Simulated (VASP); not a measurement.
# Cr2W (P6/mmm) in VASP: a series of runs

Runs on Cr2W. Level: PBE. Tasks: single point, relaxation of cell and atoms.

Program: VASP 6.6.1. These are calculated values, not measurements. Logs are shortened: lines on timing, memory, paths and dates and some standing lists are left out, and cuts for length are marked.

### 1 The cell of the first run

It takes space group P6/mmm (No. 191, hexagonal). The conventional cell has a = 4.398 Å, b = 4.398 Å, c = 2.433 Å, α = 90.00°, β = 90.00°, γ = 120.00°. Within 3.2 Å of Cr (site symmetry -6m2) lie 5 Cr at 2.43 to 2.54 Å and 6 W at 2.82 Å. W (site symmetry 6/mmm) has 2 W at 2.43 Å and 12 Cr at 2.82 Å within 3.2 Å.

### 2 Single point, PBE

Contents of INCAR:

```
ALGO = Normal
EDIFF = 1E-6
ENCUT = 520
GGA = PE
ISIF = 2
ISMEAR = 0
LASPH = T
LCHARG = F
LREAL = F
LWAVE = F
NBANDS = 26
NELM = 60
PREC = Accurate
SIGMA = 0.1
```

Contents of KPOINTS:

```
k-points
0
Gamma
  6 6 6
```

Contents of POSCAR:

```
Cr2W
1.0
    4.3984979626      0.0000000000      0.0000000000
   -2.1992489813      3.8092109741      0.0000000000
    0.0000000000      0.0000000000      2.4330216226
Cr W
2 1
Direct
    0.3333333333      0.6666666667      0.5000000000
    0.6666666667      0.3333333333      0.5000000000
    0.0000000000      0.0000000000      0.0000000000
```

Potentials or basis: VASP PAW PBE potentials, release 64 (Cr_pv, W_sv).

Run with:

```console
$ cat potpaw_PBE.64/Cr_pv/POTCAR potpaw_PBE.64/W_sv/POTCAR > POTCAR
$ mpirun -np 1 vasp_std > vasp.out
```

OUTCAR:

```text
EDIFF = 1E-6
   ENCUT = 520
   GGA = PE
   ISIF = 2
   ISMEAR = 0
   LASPH = T
   LREAL = F
   NELM = 60
   PREC = Accurate

 ion  position               nearest neighbor table
   1  0.333  0.667  0.500-   2 2.54   2 2.54   2 2.54   3 2.82   3 2.82   3 2.82   3 2.82   3 2.82
                             3 2.82
   2  0.667  0.333  0.500-   1 2.54   1 2.54   1 2.54   3 2.82   3 2.82   3 2.82   3 2.82   3 2.82
                             3 2.82
   3  0.000  0.000  0.000-   1 2.82   2 2.82   1 2.82   2 2.82   1 2.82   1 2.82   2 2.82   2 2.82
                             2 2.82   2 2.82   1 2.82   1 2.82

  LATTYP: Found a hexagonal cell.
 ALAT       =     4.3984979626
 C/A-ratio  =     0.5531482891

  Lattice vectors:

 A1 = (   4.3984979626,   0.0000000000,   0.0000000000)
 A2 = (  -2.1992489813,   3.8092109741,   0.0000000000)
 A3 = (   0.0000000000,   0.0000000000,   2.4330216226)

Analysis of symmetry for initial positions (statically):
=====================================================================
 Subroutine PRICEL returns:
 Original cell was already a primitive cell.

 Routine SETGRP: Setting up the symmetry group for a
 hexagonal supercell.

 Subroutine GETGRP returns: Found 24 space group operations
 (whereof 24 operations were pure point group operations)
 out of a pool of 24 trial point group operations.

The static configuration has the point symmetry D_6h.

Analysis of symmetry for dynamics (positions and initial velocities):
=====================================================================
 Subroutine PRICEL returns:
 Original cell was already a primitive cell.

 Routine SETGRP: Setting up the symmetry group for a
 hexagonal supercell.

 Subroutine GETGRP returns: Found 24 space group operations
 (whereof 24 operations were pure point group operations)
 out of a pool of 24 trial point group operations.

The dynamic configuration has the point symmetry D_6h.

 Subroutine INISYM returns: Found 24 space group operations
 (whereof 24 operations are pure point group operations),
 and found     1 'primitive' translations

----------------------------------------------------------------------------------------

                                     Primitive cell

  volume of cell :      40.7648

  direct lattice vectors                    reciprocal lattice vectors
     4.398497963  0.000000000  0.000000000     0.227350338  0.131260779  0.000000000
    -2.199248981  3.809210974  0.000000000     0.000000000  0.262521558  0.000000000
     0.000000000  0.000000000  2.433021623     0.000000000  0.000000000  0.411011555

  length of vectors
     4.398497963  4.398497963  2.433021623     0.262521558  0.262521558  0.411011555

  position of ions in fractional coordinates (direct lattice)
     0.333333333  0.666666667  0.500000000
     0.666666667  0.333333333  0.500000000
     0.000000000  0.000000000  0.000000000

  ion indices of the primitive-cell ions
   primitive index   ion index
                 1           1
                 2           2
                 3           3

----------------------------------------------------------------------------------------

 KPOINTS: k-points

Automatic generation of k-mesh.
 Grid dimensions read from file:
 generate k-points for:    6    6    6

 Generating k-lattice:

  Cartesian coordinates                     Fractional coordinates (reciprocal lattice)
     0.037891723  0.021876797  0.000000000     0.166666667  0.000000000  0.000000000
     0.000000000  0.043753593  0.000000000     0.000000000  0.166666667  0.000000000
     0.000000000  0.000000000  0.068501926     0.000000000  0.000000000  0.166666667

  Length of vectors
     0.043753593  0.043753593  0.068501926

  Shift w.r.t. Gamma in fractional coordinates (k-lattice)
     0.000000000  0.000000000  0.000000000

 Subroutine IBZKPT returns following result:
 ===========================================

 Found     28 irreducible k-points:

 Following reciprocal coordinates:
            Coordinates               Weight
  0.000000  0.000000  0.000000      1.000000
  0.166667 -0.000000  0.000000      6.000000
  0.333333 -0.000000  0.000000      6.000000
  0.500000 -0.000000  0.000000      3.000000
  0.166667  0.166667  0.000000      6.000000
  0.333333  0.166667  0.000000     12.000000
[... 16 lines left out ...]
  0.166667 -0.000000  0.500000      6.000000
  0.333333 -0.000000  0.500000      6.000000
 [... further k-points ...]
   k-points           NKPTS =     28   k-points in BZ     NKDIM =     28   number of bands    NBANDS=     26
   number of dos      NEDOS =    301   number of ions     NIONS =      3
   total plane-waves  NPLWV =  23328
   dimension x,y,z NGX =    36 NGY =   36 NGZ =   18
   dimension x,y,z NGXF=    72 NGYF=   72 NGZF=   36
   ions per type =               2   1
   NGX,Y,Z   is equivalent  to a cutoff of  13.61, 13.61, 12.30 a.u.
   NGXF,Y,Z  is equivalent  to a cutoff of  27.21, 27.21, 24.60 a.u.
 SYSTEM =  unknown system
   PREC   = accura    normal or accurate (medium, high low for compatibility)
   ISTART =      0    job   : 0-new  1-cont  2-samecut
   ICHARG =      2    charge: 1-file 2-atom 10-const
   ISPIN  =      1    spin polarized calculation?
   LNONCOLLINEAR =      F non collinear calculations
   LSORBIT =      F    spin-orbit coupling
   LASPH  =      T    aspherical Exc in radial PAW
   ENCUT  =  520.0 eV  38.22 Ry    6.18 a.u.   8.18  8.18  4.52*2*pi/ulx,y,z
   NELM   =     60;   NELMIN=  2; NELMDL= -5     # of ELM steps
   EDIFF  = 0.1E-05   stopping-criterion for ELM
   LREAL  =      F    real-space projection
[... 7 lines left out ...]
   TEBEG  =    0.0;   TEEND  =   0.0 temperature during run
   PSTRESS=    0.0 pullay stress
   NELECT =      38.0000    total number of electrons
   NUPDOWN=      -1.0000    fix difference up-down
   EMIN   =  10.00;   EMAX   =-10.00  energy-range for DOS
   EFERMI =   0.00;   METHOD = LEGACY
   ISMEAR =     0;   SIGMA  =   0.10  broadening in eV -4-tet -1-fermi 0-gaus
   EFERMI_NEDOS =   21; number of points for ismear=-14 and -15
   IALGO  =     38    algorithm
   IMIX   =      4    mixing-type and parameters
     AMIX     =   0.40;   BMIX     =  1.00
     AMIX_MAG =   1.60;   BMIX_MAG =  1.00
  volume/ion in A,a.u.               =      13.59        91.70
  Fermi-wavevector in a.u.,A,eV,Ry     =   1.599218  3.022083 34.796859  2.557497
  Thomas-Fermi vector in A             =   2.696545
   LORBIT       =      0    0 simple, 1 ext, 2 COOP (PROOUT), +10 PAW based schemes
   GGA     = PE    functional components
   LHFCALC =     F    Hartree Fock is set to
   AEXX    =    0.0000 exact exchange contribution
   IVDW    =     0    specifies the selected vdW correction
   LEPSILON=     F    determine dielectric tensor
   LRPA    =     F    only Hartree local field effects (RPA)
 non-spin polarized calculation
 Gauss-broadening in eV      SIGMA  =   0.10
  energy-cutoff  :      520.00
  volume of cell :       40.76
 maximum number of plane-waves:      1113
 NGX is ok and might be reduce to    36
   NGX = 17   NGY = 17   NGZ =  9

 number of electron      37.9999988 magnetization

 Free energy of the ion-electron system (eV)
  ---------------------------------------------------
  ext. energy  EPLUGINS =         0.00000000
  ---------------------------------------------------
  free energy    TOTEN  =       -30.68518568 eV

  energy without entropy =      -30.65947370  energy(sigma->0) =      -30.67232969

 E-fermi :  10.4057     XC(G=0): -13.3621

 val. band max:       10.3934433099   @ k =   0.1667  -0.0000   0.0000
 cond. band min:      10.4139715824   @ k =   0.3333   0.1667   0.3333
 fundamental gap:      0.0205282725
 Fermi energy:        10.4056563275

 k-point     1 :       0.0000    0.0000    0.0000
  band No.  band energies     occupation
      1     -63.4228      2.00000
      2     -32.6753      2.00000
      3     -32.6753      2.00000
      4     -32.3631      2.00000
      5     -32.3631      2.00000
      6     -32.2822      2.00000
[... 18 lines left out ...]
     25      15.0688      0.00000
     26      15.0688      0.00000

 k-point     2 :       0.1667   -0.0000    0.0000
  band No.  band energies     occupation
      1     -63.4228      2.00000
      2     -32.6868      2.00000
      3     -32.6632      2.00000
      4     -32.3731      2.00000
      5     -32.3521      2.00000
      6     -32.2785      2.00000
[... 18 lines left out ...]
     25      14.9320      0.00000
     26      15.0843      0.00000

 k-point     3 :       0.3333   -0.0000    0.0000
  band No.  band energies     occupation
      1     -63.4229      2.00000
      2     -32.7078      2.00000
      3     -32.6267      2.00000
      4     -32.4063      2.00000
      5     -32.3321      2.00000
      6     -32.2691      2.00000
[... 18 lines left out ...]
     25      13.8568      0.00000
     26      14.4292      0.00000

 k-point     4 :       0.5000   -0.0000    0.0000
  band No.  band energies     occupation
      1     -63.4229      2.00000
      2     -32.7175      2.00000
      3     -32.5970      2.00000
      4     -32.4348      2.00000
      5     -32.3229      2.00000
      6     -32.2617      2.00000
[... 18 lines left out ...]
     25      12.5985      0.00000
     26      13.3332      0.00000

 k-point     5 :       0.1667    0.1667    0.0000
  band No.  band energies     occupation
      1     -63.4229      2.00000
      2     -32.7018      2.00000
      3     -32.6375      2.00000
      4     -32.4001      2.00000
      5     -32.3342      2.00000
      6     -32.2719      2.00000
[... 18 lines left out ...]
     25      14.4078      0.00000
     26      14.8030      0.00000

 k-point     6 :       0.3333    0.1667    0.0000
  band No.  band energies     occupation
      1     -63.4229      2.00000
      2     -32.7151      2.00000
      3     -32.5901      2.00000
      4     -32.4503      2.00000
      5     -32.3171      2.00000
      6     -32.2617      2.00000
[... 427 lines left out ...]
 k-point    21 :       0.3333    0.3333    0.3333
  band No.  band energies     occupation
      1     -63.2448      2.00000
      2     -32.7755      2.00000
      3     -32.7755      2.00000
      4     -32.6536      2.00000
      5     -32.4554      2.00000
      6     -32.4554      2.00000
[... 18 lines left out ...]
     25      12.8062      0.00000
     26      13.4844      0.00000

 k-point    22 :       0.0000    0.0000    0.5000
  band No.  band energies     occupation
      1     -63.1846      2.00000
      2     -32.9903      2.00000
      3     -32.8909      2.00000
      4     -32.5834      2.00000
      5     -32.5834      2.00000
      6     -32.2799      2.00000
[... 18 lines left out ...]
     25      13.6433      0.00000
     26      15.5706      0.00000

 k-point    23 :       0.1667   -0.0000    0.5000
  band No.  band energies     occupation
      1     -63.1846      2.00000
      2     -32.9859      2.00000
      3     -32.8968      2.00000
      4     -32.5906      2.00000
      5     -32.5694      2.00000
      6     -32.2970      2.00000
[... 18 lines left out ...]
     25      13.5030      0.00000
     26      15.5877      0.00000

 k-point    24 :       0.3333   -0.0000    0.5000
  band No.  band energies     occupation
      1     -63.1846      2.00000
      2     -32.9735      2.00000
      3     -32.9124      2.00000
      4     -32.6040      2.00000
      5     -32.5381      2.00000
      6     -32.3341      2.00000
[... 18 lines left out ...]
     25      13.2477      0.00000
     26      15.3667      0.00000

 [... further k-points ...]

------------------------ aborting loop because EDIFF is reached ----------------------------------------

  FORCE on cell =-STRESS in cart. coord.  units (eV):
  Direction    XX          YY          ZZ          XY          YZ          ZX
  --------------------------------------------------------------------------------------
  -------------------------------------------------------------------------------------
  Total       -0.0238093     -0.0238093      0.1960097      0.0000000      0.0000000      0.0000000
  in kB       -0.9357741     -0.9357741      7.7037603      0.0000000      0.0000000      0.0000000
  external PRESSURE =       1.9440707 kB  Pullay stress =       0.0000000 kB

 VOLUME and BASIS-vectors are now :
 -----------------------------------------------------------------------------
  energy-cutoff  :      520.00
  volume of cell :       40.76
      direct lattice vectors                 reciprocal lattice vectors
     4.398497963  0.000000000  0.000000000     0.227350338  0.131260779  0.000000000
    -2.199248981  3.809210974  0.000000000     0.000000000  0.262521558  0.000000000
     0.000000000  0.000000000  2.433021623     0.000000000  0.000000000  0.411011555

 POSITION                                       TOTAL-FORCE (eV/Angst)
 -----------------------------------------------------------------------------------
     -0.00000      2.53947      1.21651        -0.000000      0.000000      0.000000
      2.19925      1.26974      1.21651         0.000000     -0.000000     -0.000000
      0.00000      0.00000      0.00000        -0.000000      0.000000     -0.000000
 -----------------------------------------------------------------------------------
    total drift:                                0.000000      0.000000     -0.000000

  FREE ENERGIE OF THE ION-ELECTRON SYSTEM (eV)
  ---------------------------------------------------
  free  energy   TOTEN  =       -30.6851856770 eV

  energy  without entropy=      -30.6594736957  energy(sigma->0) =      -30.67232969
```

Run time: 35 s. Hardware: 1 thread of Oxide Virtual Turin-like, shared host; peak memory 0.14 GiB.

Results:

- Free energy: -30.6852 eV
- Pressure: 0.2 GPa
- Band gap on the k mesh: zero (bands 19 and 20 overlap by 0.69 eV)

Stress tensor (GPa, compression positive):
```
-0.09  0.00  0.00
 0.00 -0.09  0.00
 0.00  0.00  0.77
```

Levels at points of the mesh, in eV from the Fermi level:
| k point | band 16 | band 17 | band 18 | band 19 | band 20 | band 21 | band 22 | band 23 |
| --- | --- | --- | --- | --- | --- | --- | --- | --- |
| (0.00, 0.00, 0.00) | -1.79 | -1.72 | -1.72 | -0.26 | -0.26 | 0.93 | 0.93 | 1.43 |
| (0.50, 0.00, 0.00) | -2.03 | -1.77 | -1.72 | 0.43 | 0.55 | 1.06 | 1.42 | 1.48 |
| (0.00, 0.00, 0.50) | -2.51 | -0.67 | -0.67 | -0.06 | -0.06 | 2.31 | 2.31 | 2.79 |
| (0.50, 0.00, 0.50) | -1.40 | -1.31 | -0.25 | 0.07 | 0.62 | 0.84 | 1.16 | 2.68 |

Caveat: the k points lie up to 0.43 Å⁻¹ apart, too coarse for converged energies and pressures of a metal; spin-orbit coupling is left out, which moves the levels of the heavy elements; the run has no spin polarisation. Spin polarisation is off, so any magnetic state and its effect on volume and gap are missing.

### 3 Relaxation of cell and atoms, PBE

This run uses another cell than the first one, of 12.33 Å³/atom.

Contents of INCAR:

```
SYSTEM = Cr2W
ALGO = Normal ; EDIFF = 1E-6
EDIFFG = -0.04 ; ENCUT = 600
GGA = PE ; IBRION = 2
ISIF = 3 ; ISMEAR = 0
LASPH = .True. ; LCHARG = .False.
LREAL = .False. ; LWAVE = .False.
NELM = 60 ; NSW = 90
PREC = Accurate ; SIGMA = 0.1
```

Contents of KPOINTS:

```
k-points
0
Gamma
  6 6 6
  0 0 0
```

Contents of POSCAR:

```
Cr2W
1.0
    3.4076432580      0.0000000000      0.0000000000
   -1.7038216290      2.9511056284      0.0000000000
    0.0000000000      0.0000000000      3.6793490327
Cr W
2 1
Direct
    0.3333333333      0.6666666667      0.5000000000
    0.6666666667      0.3333333333      0.5000000000
    0.0000000000      0.0000000000      0.0000000000
```

Potentials or basis: VASP PAW PBE potentials, release 64 (Cr_pv, W_sv).

Run with:

```console
$ cat potpaw_PBE.64/Cr_pv/POTCAR potpaw_PBE.64/W_sv/POTCAR > POTCAR
$ mpirun -np 1 vasp_std > vasp.out
```

Wall time 7.3 min (1 thread of Oxide Virtual Turin-like, shared host); peak memory 0.16 GiB.

The run converged. Its results:

```
Free energy                           : -30.6502 eV
Relaxed volume                        : 13.57 Å³/atom
Relaxed cell                          : a = 4.389 Å, b = 4.389 Å, c = 2.440 Å, α = 90.00°, β = 90.00°, γ = 120.00°
Space group after relaxing (to 0.1 Å) : P6/mmm (No. 191)
Pressure after relaxing               : 0.0 GPa
Band gap on the k mesh                : zero (bands 19 and 20 overlap by 0.72 eV)
```

Stress tensor (GPa, compression positive):
```
 0.06  0.00  0.00
 0.00  0.06  0.00
 0.00  0.00 -0.07
```

Final structure:
```cif
data_structure
_symmetry_space_group_name_H-M 'P 1'
_symmetry_Int_Tables_number 1
_cell_length_a 4.3891
_cell_length_b 4.3891
_cell_length_c 2.4402
_cell_angle_alpha 90.000
_cell_angle_beta 90.000
_cell_angle_gamma 120.000
_cell_volume 40.71
loop_
_atom_site_label
_atom_site_type_symbol
_atom_site_fract_x
_atom_site_fract_y
_atom_site_fract_z
_atom_site_occupancy
Cr1 Cr 0.33333 0.66667 0.50000 1
Cr2 Cr 0.66667 0.33333 0.50000 1
W1 W 0.00000 0.00000 0.00000 1
```

Levels at points of the mesh, in eV from the Fermi level:
```tsv
k point	band 17	band 18	band 19	band 20	band 21	band 22
(0.00, 0.00, 0.00)	-1.71	-1.71	-0.24	-0.24	0.91	0.91
(0.50, 0.00, 0.00)	-1.76	-1.68	0.47	0.51	1.04	1.41
(0.00, 0.00, 0.50)	-0.64	-0.64	-0.06	-0.06	2.35	2.35
(0.50, 0.00, 0.50)	-1.30	-0.25	0.06	0.61	0.85	1.17
```

Caveat: a cell axis changed by over 15 % at a fixed basis, so the end point is rough; spin-orbit coupling is left out, which moves the levels of the heavy elements; the run has no spin polarisation.

### 4 Single point, PBE, collinear spin, ferromagnetic start

This run uses another cell than the first one, of 12.33 Å³/atom.

Contents of INCAR:

```
SYSTEM = Cr2W
ALGO = Normal
EDIFF = 1E-6
ENCUT = 520
GGA = PE
ISIF = 2
ISMEAR = 0
ISPIN = 2
LASPH = .True.
LCHARG = .False.
LMAXMIX = 4
LORBIT = 11
LREAL = .False.
LWAVE = .False.
MAGMOM = 3 3 0
NBANDS = 30
NELM = 150
PREC = Accurate
SIGMA = 0.1
```

KPOINTS is that of step 3.

POSCAR is that of step 3.

Run with:

```console
$ cat potpaw_PBE.64/Cr_pv/POTCAR potpaw_PBE.64/W_sv/POTCAR > POTCAR
$ mpirun -np 1 vasp_std > vasp.out
```

Run time: 49 s. Hardware: 1 thread of Oxide Virtual Turin-like, shared host; peak memory 0.17 GiB.

Results (log left out):

| Quantity | Value |
| --- | --- |
| Free energy | -28.1919 eV |
| Pressure | 48.4 GPa |
| Band gap on the k mesh | zero (filled and empty bands overlap) |
| Net moment | 0.00 μB per cell |
| Valence electrons inside the program's atomic spheres | Cr 11.79; W 12.03 |

Stress tensor (GPa, compression positive):
```
56.48  0.00  0.00
 0.00 56.48  0.00
 0.00  0.00 32.29
```

Levels at points of the mesh, in eV from the Fermi level:
Spin up:
| k point | band 16 | band 17 | band 18 | band 19 | band 20 | band 21 | band 22 | band 23 |
| --- | --- | --- | --- | --- | --- | --- | --- | --- |
| (0.00, 0.00, 0.00) | -1.56 | -1.35 | -1.35 | -1.32 | -1.32 | 0.30 | 0.30 | 1.19 |
| (0.50, 0.00, 0.00) | -2.76 | -2.31 | -1.40 | -1.28 | 1.22 | 2.55 | 2.62 | 2.79 |
| (0.00, 0.00, 0.50) | -3.17 | -1.30 | -0.16 | -0.16 | 0.68 | 1.49 | 1.49 | 2.07 |
| (0.50, 0.00, 0.50) | -1.71 | -1.58 | -1.09 | -0.26 | 0.34 | 0.78 | 1.28 | 2.00 |
Spin down:
```csv
k point,band 17,band 18,band 19,band 20,band 21,band 22
"(0.00, 0.00, 0.00)",-1.35,-1.35,-1.32,-1.32,0.30,0.30
"(0.50, 0.00, 0.00)",-2.31,-1.40,-1.28,1.22,2.55,2.62
"(0.00, 0.00, 0.50)",-1.30,-0.16,-0.16,0.68,1.49,1.49
"(0.50, 0.00, 0.50)",-1.58,-1.09,-0.26,0.34,0.78,1.28
```

Caveat: the stress differs along the axes, from 32 to 56 GPa; the moments typed at the start vanished in this run; spin-orbit coupling is left out, which moves the levels of the heavy elements.

The gap in the log of VASP goes by the Fermi energy; the results here count the filled bands.